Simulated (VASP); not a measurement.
# MgO (rocksalt type) (Fm-3m) in VASP: further runs

MgO (rocksalt type) is run at these levels: PBE, LDA; tasks: single point, relaxation of cell and atoms.

All numbers are computed with VASP 6.6.1; they aren't measurements. Logs are shortened: lines on timing, memory, paths and dates and some standing lists are left out, and cuts for length are marked.

## Step 1: The cell of the first run

It takes space group Fm-3m (No. 225, cubic). Conventional cell: a = 4.254 Å, b = 4.254 Å, c = 4.254 Å, α = 90.00°, β = 90.00°, γ = 90.00°. Mg (site symmetry m-3m) has 6 O at 2.13 Å within 2.8 Å. O (site symmetry m-3m) has 6 Mg at 2.13 Å within 2.8 Å.

## Step 2: Single point, PBE

Contents of INCAR:

```
SYSTEM = MgO
PREC     = Accurate       ! precision mode
ENCUT    = 520            ! plane-wave cutoff, eV
EDIFF    = 1E-6           ! SCF threshold, eV
ISMEAR   = -1             ! smearing method
SIGMA    = 0.05           ! smearing width, eV
LREAL    = .False.        ! projectors in reciprocal space
LASPH    = .True.         ! aspherical terms in the spheres
NELM     = 60             ! most SCF steps
ALGO     = Normal         ! electronic algorithm
ISIF     = 2              ! what is computed and relaxed
LWAVE    = .False.        ! write WAVECAR
LCHARG   = .False.        ! write CHGCAR
GGA      = PE             ! functional
NBANDS   = 11             ! bands
```

Contents of KPOINTS:

```
Automatic mesh
0
Gamma
  16 16 16
  0 0 0
```

Contents of POSCAR:

```
MgO
1.0
    0.0000000000      2.1269184909      2.1269184909
    2.1269184909      0.0000000000      2.1269184909
    2.1269184909      2.1269184909      0.0000000000
Mg O
1 1
Direct
    0.0000000000      0.0000000000      0.0000000000
    0.5000000000      0.5000000000      0.5000000000
```

Potentials or basis: VASP PAW PBE potentials, release 64 (Mg, O).

Command:

```console
$ cat potpaw_PBE.64/Mg/POTCAR potpaw_PBE.64/O/POTCAR > POTCAR
$ mpirun -np 1 vasp_std > vasp.out
```

OUTCAR:

```text
SYSTEM = MgO
   PREC = Accurate
   ENCUT = 520
   EDIFF = 1E-6
   ISMEAR = -1
   LREAL = .False.
   LASPH = .True.
   NELM = 60
   ISIF = 2
   GGA = PE

 ion  position               nearest neighbor table
   1  0.000  0.000  0.000-   2 2.13   2 2.13   2 2.13   2 2.13   2 2.13   2 2.13
   2  0.500  0.500  0.500-   1 2.13   1 2.13   1 2.13   1 2.13   1 2.13   1 2.13

  LATTYP: Found a face centered cubic cell.
 ALAT       =     4.2538369818

  Lattice vectors:

 A1 = (   0.0000000000,   2.1269184909,   2.1269184909)
 A2 = (   2.1269184909,   0.0000000000,   2.1269184909)
 A3 = (   2.1269184909,   2.1269184909,   0.0000000000)

Analysis of symmetry for initial positions (statically):
=====================================================================
 Subroutine PRICEL returns:
 Original cell was already a primitive cell.

 Routine SETGRP: Setting up the symmetry group for a
 face centered cubic supercell.

 Subroutine GETGRP returns: Found 48 space group operations
 (whereof 48 operations were pure point group operations)
 out of a pool of 48 trial point group operations.

The static configuration has the point symmetry O_h .

Analysis of symmetry for dynamics (positions and initial velocities):
=====================================================================
 Subroutine PRICEL returns:
 Original cell was already a primitive cell.

 Routine SETGRP: Setting up the symmetry group for a
 face centered cubic supercell.

 Subroutine GETGRP returns: Found 48 space group operations
 (whereof 48 operations were pure point group operations)
 out of a pool of 48 trial point group operations.

The dynamic configuration has the point symmetry O_h .

 Subroutine INISYM returns: Found 48 space group operations
 (whereof 48 operations are pure point group operations),
 and found     1 'primitive' translations

----------------------------------------------------------------------------------------

                                     Primitive cell

  volume of cell :      19.2434

  direct lattice vectors                    reciprocal lattice vectors
     0.000000000  2.126918491  2.126918491    -0.235081881  0.235081881  0.235081881
     2.126918491  0.000000000  2.126918491     0.235081881 -0.235081881  0.235081881
     2.126918491  2.126918491  0.000000000     0.235081881  0.235081881 -0.235081881

  length of vectors
     3.007916976  3.007916976  3.007916976     0.407173762  0.407173762  0.407173762

  position of ions in fractional coordinates (direct lattice)
     0.000000000  0.000000000  0.000000000
     0.500000000  0.500000000  0.500000000

  ion indices of the primitive-cell ions
   primitive index   ion index
                 1           1
                 2           2

----------------------------------------------------------------------------------------

 KPOINTS: Automatic mesh

Automatic generation of k-mesh.
 Grid dimensions read from file:
 generate k-points for:   16   16   16

 Generating k-lattice:

  Cartesian coordinates                     Fractional coordinates (reciprocal lattice)
    -0.014692618  0.014692618  0.014692618     0.062500000  0.000000000  0.000000000
     0.014692618 -0.014692618  0.014692618     0.000000000  0.062500000  0.000000000
     0.014692618  0.014692618 -0.014692618     0.000000000  0.000000000  0.062500000

  Length of vectors
     0.025448360  0.025448360  0.025448360

  Shift w.r.t. Gamma in fractional coordinates (k-lattice)
     0.000000000  0.000000000  0.000000000

 Subroutine IBZKPT returns following result:
 ===========================================

 Found    145 irreducible k-points:

 Following reciprocal coordinates:
            Coordinates               Weight
  0.000000  0.000000  0.000000      1.000000
  0.062500  0.000000  0.000000      8.000000
  0.125000  0.000000  0.000000      8.000000
  0.187500  0.000000  0.000000      8.000000
  0.250000  0.000000  0.000000      8.000000
  0.312500  0.000000  0.000000      8.000000
[... 16 lines left out ...]
 -0.125000  0.062500  0.000000     24.000000
 -0.062500  0.062500  0.000000     12.000000
 [... further k-points ...]
   k-points           NKPTS =    145   k-points in BZ     NKDIM =    145   number of bands    NBANDS=     11
   number of dos      NEDOS =    301   number of ions     NIONS =      2
   total plane-waves  NPLWV =  13824
   dimension x,y,z NGX =    24 NGY =   24 NGZ =   24
   dimension x,y,z NGXF=    48 NGYF=   48 NGZF=   48
   ions per type =               1   1
   NGX,Y,Z   is equivalent  to a cutoff of  13.26, 13.26, 13.26 a.u.
   NGXF,Y,Z  is equivalent  to a cutoff of  26.53, 26.53, 26.53 a.u.
 SYSTEM =  MgO
   PREC   = accura    normal or accurate (medium, high low for compatibility)
   ISTART =      0    job   : 0-new  1-cont  2-samecut
   ICHARG =      2    charge: 1-file 2-atom 10-const
   ISPIN  =      1    spin polarized calculation?
   LNONCOLLINEAR =      F non collinear calculations
   LSORBIT =      F    spin-orbit coupling
   LASPH  =      T    aspherical Exc in radial PAW
   ENCUT  =  520.0 eV  38.22 Ry    6.18 a.u.   5.59  5.59  5.59*2*pi/ulx,y,z
   NELM   =     60;   NELMIN=  2; NELMDL= -5     # of ELM steps
   EDIFF  = 0.1E-05   stopping-criterion for ELM
   LREAL  =      F    real-space projection
   EDIFFG = 0.1E-04   stopping-criterion for IOM
   NSW    =      0    number of steps for IOM
   IBRION =     -1    ionic relax: 0-MD 1-quasi-New 2-CG
   NFREE  =      0    steps in history (QN), initial steepest desc. (CG)
   ISIF   =      2    stress and relaxation
   ISYM   =      2    0-nonsym 1-usesym 2-fastsym
   POTIM  = 0.5000    time-step for ionic-motion
   TEBEG  =    0.0;   TEEND  =   0.0 temperature during run
   PSTRESS=    0.0 pullay stress
   NELECT =       8.0000    total number of electrons
   NUPDOWN=      -1.0000    fix difference up-down
   EMIN   =  10.00;   EMAX   =-10.00  energy-range for DOS
   EFERMI =   0.00;   METHOD = LEGACY
   ISMEAR =    -1;   SIGMA  =   0.05  broadening in eV -4-tet -1-fermi 0-gaus
   EFERMI_NEDOS =   21; number of points for ismear=-14 and -15
   IALGO  =     38    algorithm
   IMIX   =      4    mixing-type and parameters
     AMIX     =   0.40;   BMIX     =  1.00
     AMIX_MAG =   1.60;   BMIX_MAG =  1.00
  volume/ion in A,a.u.               =       9.62        64.93
  Fermi-wavevector in a.u.,A,eV,Ry     =   1.221830  2.308923 20.311697  1.492868
  Thomas-Fermi vector in A             =   2.356998
   LORBIT       =      0    0 simple, 1 ext, 2 COOP (PROOUT), +10 PAW based schemes
   GGA     = PE    functional components
   LHFCALC =     F    Hartree Fock is set to
   AEXX    =    0.0000 exact exchange contribution
   IVDW    =     0    specifies the selected vdW correction
   LEPSILON=     F    determine dielectric tensor
   LRPA    =     F    only Hartree local field effects (RPA)
 non-spin polarized calculation
  energy-cutoff  :      520.00
  volume of cell :       19.24
 maximum number of plane-waves:       534
   NGX = 11   NGY = 11   NGZ = 11

 number of electron       8.0000004 magnetization

 Free energy of the ion-electron system (eV)
  ---------------------------------------------------
  ext. energy  EPLUGINS =         0.00000000
  ---------------------------------------------------
  free energy    TOTEN  =       -11.91169095 eV

  energy without entropy =      -11.91169095  energy(sigma->0) =      -11.91169095

 E-fermi :   4.0312     XC(G=0): -10.9392

 val. band max:        2.9683500150   @ k =   0.0000   0.0000   0.0000
 cond. band min:       7.4119511286   @ k =   0.0000   0.0000   0.0000
 fundamental gap:      4.4436011136
 Fermi energy:         4.0311558594

 k-point     1 :       0.0000    0.0000    0.0000
  band No.  band energies     occupation
      1     -14.1460      2.00000
      2       2.9683      2.00000
      3       2.9684      2.00000
      4       2.9684      2.00000
      5       7.4120      0.00000
      6      18.5999      0.00000
      7      18.5999      0.00000
      8      18.5999      0.00000
      9      22.4394      0.00000
     10      24.1796      0.00000
     11      24.1796      0.00000

 k-point     2 :       0.0625    0.0000    0.0000
  band No.  band energies     occupation
      1     -14.1063      2.00000
      2       2.6928      2.00000
      3       2.9427      2.00000
      4       2.9427      2.00000
      5       7.6828      0.00000
      6      17.9961      0.00000
      7      18.6935      0.00000
      8      18.6935      0.00000
      9      23.2194      0.00000
     10      23.7965      0.00000
     11      23.7965      0.00000

 k-point     3 :       0.1250    0.0000    0.0000
  band No.  band energies     occupation
      1     -13.9912      2.00000
      2       2.0245      2.00000
      3       2.8705      2.00000
      4       2.8705      2.00000
      5       8.3299      0.00000
      6      16.9300      0.00000
      7      18.9408      0.00000
      8      18.9408      0.00000
      9      23.1622      0.00000
     10      23.1622      0.00000
     11      24.4961      0.00000

 k-point     4 :       0.1875    0.0000    0.0000
  band No.  band energies     occupation
      1     -13.8121      2.00000
      2       1.1998      2.00000
      3       2.7652      2.00000
      4       2.7652      2.00000
      5       9.0938      0.00000
      6      15.9923      0.00000
      7      19.2281      0.00000
      8      19.2281      0.00000
      9      22.7436      0.00000
     10      22.7436      0.00000
     11      24.8008      0.00000
[... 239 lines left out ...]
 k-point    22 :      -0.1875    0.0625    0.0000
  band No.  band energies     occupation
      1     -13.7123      2.00000
      2       0.8756      2.00000
      3       2.5667      2.00000
      4       2.7570      2.00000
      5       9.4950      0.00000
      6      15.6169      0.00000
      7      19.0769      0.00000
      8      19.5139      0.00000
      9      21.8792      0.00000
     10      23.3100      0.00000
     11      25.2428      0.00000

 k-point    23 :      -0.1250    0.0625    0.0000
  band No.  band energies     occupation
      1     -13.9054      2.00000
      2       1.6617      2.00000
      3       2.7111      2.00000
      4       2.8590      2.00000
      5       8.7498      0.00000
      6      16.3939      0.00000
      7      18.9810      0.00000
      8      19.1815      0.00000
      9      22.2538      0.00000
     10      23.4449      0.00000
     11      25.1758      0.00000

 k-point    24 :      -0.0625    0.0625    0.0000
  band No.  band energies     occupation
      1     -14.0416      2.00000
      2       2.3285      2.00000
      3       2.8450      2.00000
      4       2.9249      2.00000
      5       8.0730      0.00000
      6      17.3153      0.00000
      7      18.8095      0.00000
      8      18.8566      0.00000
      9      22.9745      0.00000
     10      23.7830      0.00000
     11      24.1575      0.00000

 [... further k-points ...]
[... 5 lines left out ...]
  --------------------------------------------------------------------------------------
  -------------------------------------------------------------------------------------
  Total       -0.0902834     -0.0902834     -0.0902834     -0.0000000     -0.0000000      0.0000000
  in kB       -7.5168523     -7.5168523     -7.5168523     -0.0000000     -0.0000000      0.0000000
  external PRESSURE =      -7.5168523 kB  Pullay stress =       0.0000000 kB

 VOLUME and BASIS-vectors are now :
 -----------------------------------------------------------------------------
  energy-cutoff  :      520.00
  volume of cell :       19.24
      direct lattice vectors                 reciprocal lattice vectors
     0.000000000  2.126918491  2.126918491    -0.235081881  0.235081881  0.235081881
     2.126918491  0.000000000  2.126918491     0.235081881 -0.235081881  0.235081881
     2.126918491  2.126918491  0.000000000     0.235081881  0.235081881 -0.235081881

 POSITION                                       TOTAL-FORCE (eV/Angst)
 -----------------------------------------------------------------------------------
      0.00000      0.00000      0.00000         0.000000      0.000000      0.000000
      2.12692      2.12692      2.12692        -0.000000     -0.000000     -0.000000
 -----------------------------------------------------------------------------------
    total drift:                               -0.000000     -0.000000      0.000000

  FREE ENERGIE OF THE ION-ELECTRON SYSTEM (eV)
  ---------------------------------------------------
  free  energy   TOTEN  =       -11.9116909504 eV

  energy  without entropy=      -11.9116909504  energy(sigma->0) =      -11.91169095
```

Run time: 10 s. Hardware: 1 thread of Intel Xeon 6975P-C (Granite Rapids), shared host; peak memory 0.16 GiB.

Results:

* Free energy: -11.9117 eV
* Pressure: -0.8 GPa
* Band gap on the k mesh: 4.44 eV, direct

Levels at points of the mesh, in eV from the valence-band top:
```
           k point  band 2  band 3  band 4  band 5  band 6  band 7
(0.00, 0.00, 0.00)    0.00    0.00    0.00    4.44   15.63   15.63
(0.50, 0.00, 0.00)   -4.49   -0.62   -0.62    7.71   12.27   16.01
(0.50, 0.50, 0.00)   -3.96   -1.31   -1.31    9.08    9.65   12.79
```

A k mesh can miss the band edges. A hybrid or GW would open this gap; PBE tends to underestimate it.

(Continued in part 2 of 3.)
